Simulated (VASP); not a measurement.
Write the native input for VASP 6.6.1 that does the following.

| Quantity | Value |
| --- | --- |
| Task | single point |
| Functional | r2SCAN |
| Potentials or basis | VASP PAW PBE potentials, release 64 (Zr_sv) |
| Cutoff | 520 eV |
| k mesh | 18 × 18 × 18 |
| Occupations | gaussian, width 0.15 eV |
| Spin | no spin polarisation |
| Dipole correction | no |
| Further INCAR settings | ALGO = Normal; EDIFF = 1e-07; NBANDS = 12 |

Zr:

```xyz
1
Lattice="0.0000 2.2550 2.2888 2.2550 0.0000 2.2888 2.2550 2.2550 0.0000" Properties=species:S:1:pos:R:3 pbc="T T T"
Zr    0.0000    0.0000    0.0000
```

This cell differs from its parent crystal: strain +0.0150 x Voigt [0, 0, 1, 0, 0, 0].

These files were run (other wordings do the same):

POSCAR

```
Zr
1.0
    0.0000000000      2.2550000000      2.2888250000
    2.2550000000      0.0000000000      2.2888250000
    2.2550000000      2.2550000000      0.0000000000
Zr
1
Direct
    0.0000000000      0.0000000000      0.0000000000
```

INCAR.step1

```
SYSTEM = Zr
PREC = Accurate
ENCUT = 520
ISMEAR = 0
SIGMA = 0.15
LREAL = .FALSE.
LASPH = .TRUE.
NELM = 100
NBANDS = 12
GGA = PE
ALGO = Normal
EDIFF = 1E-4
LWAVE = .TRUE.
LCHARG = .FALSE.
```

INCAR.step2

```
SYSTEM = Zr
PREC = Accurate
ENCUT = 520
EDIFF = 1E-7
ISMEAR = 0
SIGMA = 0.15
LREAL = .FALSE.
LASPH = .TRUE.
NELM = 100
ALGO = Normal
ISIF = 2
LWAVE = .FALSE.
LCHARG = .FALSE.
METAGGA = R2SCAN
LMIXTAU = .TRUE.
NBANDS = 12
ISTART = 1
```

KPOINTS

```
Automatic mesh
0
G
  18 18 18
  0 0 0
```

Potentials or basis: VASP PAW PBE potentials, release 64 (Zr_sv).

The run is started by

```console
$ cat potpaw_PBE.64/Zr_sv/POTCAR > POTCAR
$ cp INCAR.step1 INCAR
$ mpirun -np 1 vasp_std > vasp.out
$ cp INCAR.step2 INCAR
$ mpirun -np 1 vasp_std > vasp.out
```

It gave:

```yaml
Pressure: 0.2 GPa
Band_gap_on_the_k_mesh: zero (bands 6 and 7 overlap by 1.65 eV)
```

Caveat: the cell differs from its parent crystal (strain +0.0150 x Voigt [0, 0, 1, 0, 0, 0]); the PAW data sets were made with another functional, which shifts forces and pressure a little.

It took 120 s on 1 thread of Intel(R) Xeon(R) 6975P-C (Granite Rapids), on a shared host, peak memory 0.24 GiB.
